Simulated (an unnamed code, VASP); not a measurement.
# ZnO in VASP and in the unnamed code

```
Zn O
1.0
     3.24931    0.00000    0.00000
    -1.62465    2.81398    0.00000
     0.00000    0.00000    5.20571
Zn O
2 2
Direct
  0.33333 0.66667 0.50000
  0.69744 0.33333 0.00000
  0.66667 0.33333 0.37901
  0.33333 0.66667 0.87901
```

Alike in both runs: task single point; functional PBE; k mesh 12 × 12 × 4; no spin polarisation.

|  | VASP | unnamed code |
| --- | --- | --- |
| version | VASP 6.6.1 | unnamed code |
| potentials or method | VASP PAW PBE potentials, release 64 (Zn, O), cutoff 520 eV | plane waves, PAW |
| occupations | gaussian, width 0.01 eV | fixed |
| valence electrons in the cell | 36 | 36 |

|  | VASP | unnamed code | unnamed code less VASP |
| --- | --- | --- | --- |
| rms of the force components (eV/Å) | 0.327 | 0.312 | -0.0155 |

Atom by atom the forces differ by 0.016 eV/Å (rms over components).
